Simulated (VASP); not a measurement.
Set up this calculation in VASP 6.6.1, as the native input.

```
Task                   : relaxation of cell and atoms
Functional             : PBE
Potentials or basis    : VASP PAW PBE potentials, release 64 (Fe)
Cutoff                 : 600 eV
k mesh                 : 27 × 27 × 14
Occupations            : gaussian, width 0.1 eV
Spin                   : no spin polarisation
Dipole correction      : no
Further INCAR settings : ALGO = Normal; EDIFF = 1e-07; IBRION = 2; EDIFFG = -0.01; NSW = 100; ISIF = 3
```

The structure of Fe lies in POSCAR:

```
Fe
1.0
    2.4577327204      0.0000000000      0.0000000000
   -1.2288663602      2.1284589715      0.0000000000
    0.0000000000      0.0000000000      3.8973471808
Fe
2
Direct
    0.3333333333      0.6666666667      0.7500000000
    0.6666666667      0.3333333333      0.2500000000
```

These files were run (other wordings do the same):

INCAR

```
ALGO = Normal
EDIFF = 1E-7
EDIFFG = -0.01
ENCUT = 600
GGA = PE
IBRION = 2
ISIF = 3
ISMEAR = 0
LASPH = T
LCHARG = F
LREAL = F
LWAVE = F
NELM = 100
NSW = 100
PREC = Accurate
SIGMA = 0.1
```

KPOINTS

```
k-points
0
Gamma
  27 27 14
```

Potentials or basis: VASP PAW PBE potentials, release 64 (Fe).

Command:

```bash
$ cat potpaw_PBE.64/Fe/POTCAR > POTCAR
$ mpirun -np 1 vasp_std > vasp.out
```

Results of the run:

| Quantity | Value |
| --- | --- |
| Relaxed volume | 10.17 Å³/atom |
| Relaxed cell | a = 2.459 Å, b = 2.459 Å, c = 3.885 Å, α = 90.00°, β = 90.00°, γ = 120.00° |
| Space group after relaxing (to 0.05 Å) | P6_3/mmc (No. 194) |
| Energy gained by relaxing | 0.2 meV/atom |
| Ionic steps | 5 |
| Pressure after relaxing | 0.0 GPa |
| Band gap on the k mesh | zero (band 8 reaches 7.83 eV, above the bottom of band 9 at 5.92 eV) |

Caveat: the run has no spin polarisation.

Wall time 5.9 min on 1 thread of AMD EPYC 7R43 64-Core Processor (Zen 3) (shared host), peak memory 0.26 GiB.
